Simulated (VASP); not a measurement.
# TaN (P-6m2) in VASP: notebook, part 3 of 3

VASP 6.6.1. Earlier steps stand in the parts before.

## (5) Single point, r2SCAN (strain -0.080 along x and y, +0.000 along z)

File POSCAR:

```
TaN
1.0
    2.7012619810      0.0000000000      0.0000000000
   -1.3506309905      2.3393614978      0.0000000000
    0.0000000000      0.0000000000      2.8846185528
Ta N
1 1
Direct
    0.3333333333      0.6666666667      0.5000000000
    0.0000000000      0.0000000000      0.0000000000
```

File INCAR.step1:

```
SYSTEM = TaN
PREC = Accurate
ENCUT = 520
ISMEAR = 0
SIGMA = 0.15
LREAL = .False.
LASPH = .True.
NELM = 80
NBANDS = 15
GGA = PE
ALGO = Normal
EDIFF = 1E-4
LWAVE = .True.
LCHARG = .False.
```

File INCAR.step2:

```
SYSTEM = TaN
PREC = Accurate
ENCUT = 520
EDIFF = 1E-6
ISMEAR = 0
SIGMA = 0.15
LREAL = .False.
LASPH = .True.
NELM = 80
ALGO = Normal
ISIF = 2
LWAVE = .False.
LCHARG = .True.
METAGGA = R2SCAN
LMIXTAU = .True.
LELF = .True.
LVHAR = .True.
NBANDS = 15
ISTART = 1
```

File KPOINTS:

```
Automatic mesh
0
Gamma
  24 24 20
  0 0 0
```

Potentials or basis: VASP PAW PBE potentials, release 64 (Ta_pv, N).

Run with:

```bash
> cat potpaw_PBE.64/Ta_pv/POTCAR potpaw_PBE.64/N/POTCAR > POTCAR
> cp INCAR.step1 INCAR
> mpirun -np 1 vasp_std > vasp.out
> cp INCAR.step2 INCAR
> mpirun -np 1 vasp_std > vasp.out
```

OUTCAR:

```text
SYSTEM = TaN
   PREC = Accurate
   ENCUT = 520
   EDIFF = 1E-6
   ISMEAR = 0
   LREAL = .False.
   LASPH = .True.
   NELM = 80
   ISIF = 2
   METAGGA = R2SCAN
   ISTART = 1

 ion  position               nearest neighbor table
   1  0.333  0.667  0.500-   2 2.12   2 2.12   2 2.12   2 2.12   2 2.12   2 2.12
   2  0.000  0.000  0.000-   1 2.12   1 2.12   1 2.12   1 2.12   1 2.12   1 2.12

  LATTYP: Found a hexagonal cell.
 ALAT       =     2.7012619810
 C/A-ratio  =     1.0678781152

  Lattice vectors:

 A1 = (   2.7012619810,   0.0000000000,   0.0000000000)
 A2 = (  -1.3506309905,   2.3393614978,   0.0000000000)
 A3 = (   0.0000000000,   0.0000000000,   2.8846185528)

Analysis of symmetry for initial positions (statically):
=====================================================================
 Subroutine PRICEL returns:
 Original cell was already a primitive cell.

 Routine SETGRP: Setting up the symmetry group for a
 hexagonal supercell.

 Subroutine GETGRP returns: Found 12 space group operations
 (whereof 12 operations were pure point group operations)
 out of a pool of 24 trial point group operations.

The static configuration has the point symmetry D_3h.

Analysis of symmetry for dynamics (positions and initial velocities):
=====================================================================
 Subroutine PRICEL returns:
 Original cell was already a primitive cell.

 Routine SETGRP: Setting up the symmetry group for a
 hexagonal supercell.

 Subroutine GETGRP returns: Found 12 space group operations
 (whereof 12 operations were pure point group operations)
 out of a pool of 24 trial point group operations.

The dynamic configuration has the point symmetry D_3h.

 Subroutine INISYM returns: Found 12 space group operations
 (whereof 12 operations are pure point group operations),
 and found     1 'primitive' translations

----------------------------------------------------------------------------------------

                                     Primitive cell

  volume of cell :      18.2286
[... 120 lines left out ...]
 non-spin polarized calculation
 Gauss-broadening in eV      SIGMA  =   0.15
  energy-cutoff  :      520.00
  volume of cell :       18.23
 maximum number of plane-waves:       510
 NGX is ok and might be reduce to    20

 number of electron      15.9999999 magnetization

 Free energy of the ion-electron system (eV)
  ---------------------------------------------------
  ext. energy  EPLUGINS =         0.00000000
  ---------------------------------------------------
  free energy    TOTEN  =       -59.40380886 eV

  energy without entropy =      -59.40338929  energy(sigma->0) =      -59.40359907

 E-fermi :   9.9073     XC(G=0): -15.4345

 val. band max:        9.8924309627   @ k =   0.0417   0.0000   0.4500
 cond. band min:       9.9783862334   @ k =   0.0000   0.0000   0.4000
 fundamental gap:      0.0859552707
 Fermi energy:         9.9072830368

 k-point     1 :       0.0000    0.0000    0.0000
  band No.  band energies     occupation
      1     -25.9275      2.00000
      2     -25.0944      2.00000
      3     -25.0944      2.00000
      4      -9.9770      2.00000
      5       4.5129      2.00000
      6       5.2282      2.00000
      7       5.2282      2.00000
      8       6.2699      2.00000
      9      14.0359      0.00000
     10      14.0359      0.00000
     11      14.8904      0.00000
     12      15.1980      0.00000
     13      15.1980      0.00000
     14      21.3999      0.00000
[... 401 lines left out ...]
      2     -25.6250      2.00000
      3     -25.5521      2.00000
      4      -6.7707      2.00000
      5       0.6059      2.00000
      6       2.8902      2.00000
      7       5.4323      2.00000
      8       6.9218      2.00000
      9      13.3091      0.00000
     10      16.0201      0.00000
     11      16.3323      0.00000
     12      17.0976      0.00000
     13      20.0578      0.00000
     14      21.3989      0.00000
     15      25.0715      0.00000

 [... further k-points ...]

------------------------ aborting loop because EDIFF is reached ----------------------------------------

  FORCE on cell =-STRESS in cart. coord.  units (eV):
  Direction    XX          YY          ZZ          XY          YZ          ZX
  --------------------------------------------------------------------------------------
  -------------------------------------------------------------------------------------
  Total       12.3013351     12.3013351      4.9529762      0.0000000      0.0000000      0.0000000
  in kB     1081.2108539   1081.2108539    435.3358035      0.0000000      0.0000000      0.0000000
  external PRESSURE =     865.9191704 kB  Pullay stress =       0.0000000 kB

 VOLUME and BASIS-vectors are now :
 -----------------------------------------------------------------------------
  energy-cutoff  :      520.00
  volume of cell :       18.23
      direct lattice vectors                 reciprocal lattice vectors
     2.701261981  0.000000000  0.000000000     0.370197340  0.213733534  0.000000000
    -1.350630991  2.339361498  0.000000000     0.000000000  0.427467068  0.000000000
     0.000000000  0.000000000  2.884618553     0.000000000  0.000000000  0.346666286

 POSITION                                       TOTAL-FORCE (eV/Angst)
 -----------------------------------------------------------------------------------
     -0.00000      1.55957      1.44231        -0.000000      0.000000      0.000000
      0.00000      0.00000      0.00000         0.000000     -0.000000      0.000000
 -----------------------------------------------------------------------------------
    total drift:                               -0.000002      0.000001     -0.000000

  FREE ENERGIE OF THE ION-ELECTRON SYSTEM (eV)
  ---------------------------------------------------
  free  energy   TOTEN  =       -59.4038088578 eV

  energy  without entropy=      -59.4033892854  energy(sigma->0) =      -59.40359907
```

OUTCAR.step1:

```text
SYSTEM = TaN
   PREC = Accurate
   ENCUT = 520
   ISMEAR = 0
   LREAL = .False.
   LASPH = .True.
[... 655 lines left out ...]
     -0.00000      1.55957      1.44231         0.000000     -0.000000      0.000000
      0.00000      0.00000      0.00000        -0.000000      0.000000      0.000000
 -----------------------------------------------------------------------------------
    total drift:                                0.000000     -0.000000     -0.000000

  FREE ENERGIE OF THE ION-ELECTRON SYSTEM (eV)
  ---------------------------------------------------
  free  energy   TOTEN  =       -21.3871274412 eV

  energy  without entropy=      -21.3866341430  energy(sigma->0) =      -21.38688079
```

Wall time 6.2 min (1 thread of AMD EPYC 9R45 (Zen 5), shared host); peak memory 0.26 GiB.

What came out:

```
Free energy            : -59.4038 eV
Pressure               : 86.6 GPa
Band gap on the k mesh : zero (bands 8 and 9 overlap by 0.50 eV)
```

Stress tensor (GPa, compression positive):
```
108.12   0.00   0.00
  0.00 108.12   0.00
  0.00   0.00  43.53
```

Levels at points of the mesh, in eV from the Fermi level:
```tsv
k point	band 4	band 5	band 6	band 7	band 8	band 9	band 10	band 11	band 12	band 13
(0.00, 0.00, 0.00)	-19.88	-5.39	-4.68	-4.68	-3.64	4.13	4.13	4.98	5.29	5.29
(0.50, 0.00, 0.00)	-16.69	-9.34	-7.03	-4.44	-3.04	3.68	6.11	6.28	7.69	9.59
(0.00, 0.00, 0.50)	-16.44	-10.60	-3.59	-3.59	-0.15	-0.15	1.49	4.98	4.98	10.84
(0.50, 0.00, 0.50)	-17.66	-8.47	-7.10	-6.11	-0.25	5.78	6.93	7.71	9.40	11.49
```

Caveat: the cell differs from its parent crystal (strain -0.080 along x and y, +0.000 along z); the stress differs along the axes, from 44 to 108 GPa; the PAW data sets were made with another functional, which shifts forces and pressure a little; spin-orbit coupling is left out, which moves the levels of the heavy elements.

## (6) Single point, r2SCAN (strain -0.040 along x and y, -0.080 along z)

File POSCAR:

```
TaN
1.0
    2.8187081541      0.0000000000      0.0000000000
   -1.4093540771      2.4410728673      0.0000000000
    0.0000000000      0.0000000000      2.6538490686
Ta N
1 1
Direct
    0.3333333333      0.6666666667      0.5000000000
    0.0000000000      0.0000000000      0.0000000000
```

File INCAR.step1:

```
ALGO     = Normal         # electronic algorithm
EDIFF    = 1E-4           # SCF threshold, eV
ENCUT    = 520            # plane-wave cutoff, eV
GGA      = PE             # functional
ISMEAR   = 0              # smearing method
LASPH    = T              # aspherical terms in the spheres
LCHARG   = F              # write CHGCAR
LREAL    = F              # projectors in reciprocal space
LWAVE    = T              # write WAVECAR
NBANDS   = 15             # bands
NELM     = 100            # most SCF steps
PREC     = Accurate       # precision mode
SIGMA    = 0.15           # smearing width, eV
```

File INCAR.step2:

```
ALGO     = Normal         # electronic algorithm
EDIFF    = 1E-6           # SCF threshold, eV
ENCUT    = 520            # plane-wave cutoff, eV
ISIF     = 2              # what is computed and relaxed
ISMEAR   = 0              # smearing method
ISTART   = 1            
LASPH    = T              # aspherical terms in the spheres
LCHARG   = T              # write CHGCAR
LELF     = T              # ELF
LMIXTAU  = T            
LREAL    = F              # projectors in reciprocal space
LVHAR    = T            
LWAVE    = F              # write WAVECAR
METAGGA  = R2SCAN         # meta-GGA
NBANDS   = 15             # bands
NELM     = 100            # most SCF steps
PREC     = Accurate       # precision mode
SIGMA    = 0.15           # smearing width, eV
```

File KPOINTS:

```
k-points
0
Gamma
  24 24 20
```

Potentials or basis: VASP PAW PBE potentials, release 64 (Ta_pv, N).

Run with:

```bash
> cat potpaw_PBE.64/Ta_pv/POTCAR potpaw_PBE.64/N/POTCAR > POTCAR
> cp INCAR.step1 INCAR
> mpirun -np 1 vasp_std > vasp.out
> cp INCAR.step2 INCAR
> mpirun -np 1 vasp_std > vasp.out
```

Wall time 6.9 min (1 thread of AMD EPYC 9R45 (Zen 5), shared host); peak memory 0.27 GiB.

Results (log left out):

```yaml
Free_energy: -59.4992 eV
Pressure: 90.2 GPa
Band_gap_on_the_k_mesh: zero (bands 8 and 9 overlap by 0.55 eV)
```

Stress tensor (GPa, compression positive):
```
 73.56   0.00   0.00
  0.00  73.56   0.00
  0.00   0.00 123.59
```

Levels at points of the mesh, in eV from the Fermi level:
```
           k point  band 6  band 7  band 8  band 9  band 10  band 11
(0.00, 0.00, 0.00)   -6.08   -5.27   -3.06    3.32     4.89     4.89
(0.50, 0.00, 0.00)   -5.96   -4.42   -3.97    4.13     4.66     6.37
(0.00, 0.00, 0.50)   -5.08   -5.08   -0.14   -0.14     3.50     3.71
(0.50, 0.00, 0.50)   -7.38   -7.05    0.05    5.72     6.54     8.04
```

Caveat: the cell differs from its parent crystal (strain -0.040 along x and y, -0.080 along z); the stress differs along the axes, from 74 to 124 GPa; the PAW data sets were made with another functional, which shifts forces and pressure a little; spin-orbit coupling is left out, which moves the levels of the heavy elements.

## (7) Overview

| potentials or basis | cell | cutoff (eV) | gap on the mesh (eV) | pressure (GPa) |
| --- | --- | --- | --- | --- |
| VASP PAW PBE potentials, release 64 (Ta_sv_GW, N) | a = 3.171, b = 3.171, c = 2.654 Å, angles 90.0, 90.0, 120.0°, 2 atoms | 770 | none | -12.3 |
| VASP PAW PBE potentials, release 64 (Ta_pv, N) | a = 2.701, b = 2.701, c = 2.654 Å, angles 90.0, 90.0, 120.0°, 2 atoms | 520 | none | 157.6 |
| VASP PAW PBE potentials, release 64 (Ta_pv, N) | a = 2.701, b = 2.701, c = 2.769 Å, angles 90.0, 90.0, 120.0°, 2 atoms | 520 | none | 118.3 |
| VASP PAW PBE potentials, release 64 (Ta_pv, N) | a = 2.701, b = 2.701, c = 2.885 Å, angles 90.0, 90.0, 120.0°, 2 atoms | 520 | none | 86.6 |
| VASP PAW PBE potentials, release 64 (Ta_pv, N) | a = 2.819, b = 2.819, c = 2.654 Å, angles 90.0, 90.0, 120.0°, 2 atoms | 520 | none | 90.2 |

Alike in all rows: task single point; level r2SCAN; no spin polarisation; k mesh 24 × 24 × 20; smearing gaussian 0.15 eV.

Caveats: the PAW data sets were made with another functional, which shifts forces and pressure a little; spin-orbit coupling is left out, which moves the levels of the heavy elements; the stress differs along the axes, from -45 to 52 GPa (at least some runs); the stress differs along the axes, from 152 to 169 GPa (at least some runs); an empty level that is flat over the whole mesh can mark a ghost state of the potentials, or a narrow d or f band (at least some runs); the stress differs along the axes, from 100 to 128 GPa (at least some runs); the stress differs along the axes, from 44 to 108 GPa (at least some runs).

Absolute energies hang on the potentials; compare differences alone.

The gap in the log of VASP goes by the Fermi energy; the results here count the filled bands.